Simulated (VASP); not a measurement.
Input of a VASP 6.6.1 run:

File INCAR:

```
ALGO = Normal
EDIFF = 1E-6
ENCUT = 400
GGA = PE
GGA_COMPAT = False
ISIF = 2
ISMEAR = -1
LASPH = True
LCHARG = True
LELF = True
LREAL = Auto
LVHAR = True
LWAVE = False
NBANDS = 258
NELM = 120
PREC = Accurate
SIGMA = 0.01
```

The input KPOINTS:

```
Automatic mesh
0
Gamma
  1 1 1
  0.25 0.25 0.25
```

POSCAR

```
SiW17S35
1.0
    9.3812494600     -0.0000000854      0.0000000000
   -4.6906246560      8.1244003977      0.0000000000
    0.0000000000      0.0000000000     12.1647637100
W S Si
17 35 1
Direct
    0.1110817093      0.2190725249      0.2511682541
    0.2119414515      0.1055001405      0.7493153696
    0.1111335823      0.5524720764      0.2510030900
    0.2120535437      0.4393957602      0.7527272454
    0.1110703820      0.8858534659      0.2510670112
    0.2245002612      0.7819300601      0.7492824836
    0.4443671567      0.2191687282      0.2509094411
    0.5571166995      0.1047652185      0.7483554982
    0.4445091191      0.5523613752      0.2507188287
    0.4445253882      0.8859558335      0.2510796679
    0.5536081072      0.7829405307      0.7494709926
    0.7777077892      0.2191289178      0.2510125458
    0.8879351045      0.1108148561      0.7491907951
    0.7775235486      0.5522821031      0.2508182648
    0.8902676617      0.4400488177      0.7528316904
    0.7776312374      0.8858494853      0.2512944055
    0.8918517629      0.7802496221      0.7501136911
    0.1123155175      0.2208814787      0.6178467934
    0.2218261708      0.1087687354      0.1202392334
    0.1072408055      0.2183026078      0.8821708199
    0.2221598130      0.1086967436      0.3818000315
    0.1104010770      0.5551884759      0.6200603813
    0.2214572874      0.4416006018      0.1203384891
    0.1121600808      0.5598180163      0.8823176086
    0.2220273796      0.4419734994      0.3816824230
    0.1105202676      0.8874326284      0.6179002376
    0.2219924121      0.7756402301      0.1203383964
    0.1143177913      0.8948939680      0.8807170281
    0.2216203174      0.7750755126      0.3816679821
    0.5550004219      0.1087371764      0.1201997197
    0.4637172700      0.2626872680      0.8262707562
    0.5549431813      0.1087655088      0.3816516089
    0.4419772962      0.5419997496      0.6279243743
    0.5547918159      0.4412890731      0.1199935189
    0.4382508787      0.5596507382      0.8848067774
    0.5546996910      0.4414358906      0.3815138656
    0.4424687373      0.8881439673      0.6150023308
    0.5554743153      0.7756149281      0.1204024924
    0.4471860442      0.8943741720      0.8822117503
    0.5547378784      0.7747482152      0.3818087973
    0.7749336017      0.2217090718      0.6187087197
    0.8883449976      0.1084285092      0.1205513641
    0.7761979822      0.2182367517      0.8815192453
    0.8882830119      0.1085398413      0.3819228543
    0.7623145591      0.5400269068      0.6282742959
    0.8884239124      0.4416789027      0.1203343935
    0.7849311598      0.5586328789      0.8847181644
    0.8882142365      0.4419630965      0.3816743287
    0.7775916890      0.8874398437      0.6188521011
    0.8883077331      0.7756332592      0.1204963997
    0.7782756641      0.8898413632      0.8799782336
    0.8878807422      0.7747469297      0.3816698915
    0.5926615425      0.5229451141      0.7622543658
```

Potentials or basis: VASP PAW PBE potentials, release 64 (W_sv, S, Si).

Command:

```bash
$ cat potpaw_PBE.64/W_sv/POTCAR potpaw_PBE.64/S/POTCAR potpaw_PBE.64/Si/POTCAR > POTCAR
$ mpirun -np 1 vasp_std > vasp.out
```

Task: What does it give for the largest force?

Result: 0.291 eV/Å.

Task: What does it give for the band gap on the k mesh?

Result: 0.52 eV.

Task: Estimate the pressure.

Result: 6.0 GPa.

Stress tensor (GPa, compression positive):
```
 6.95 -0.14 -0.02
-0.14  7.04  0.12
-0.02  0.12  3.93
```

Caveat: spin-orbit coupling is left out, which moves the levels of the heavy elements.

The PBE single point behind this (53 atoms in its input) took 45 min of wall time on one MPI rank of Intel Xeon 8259CL. The host was shared with other jobs, which can slow a run.
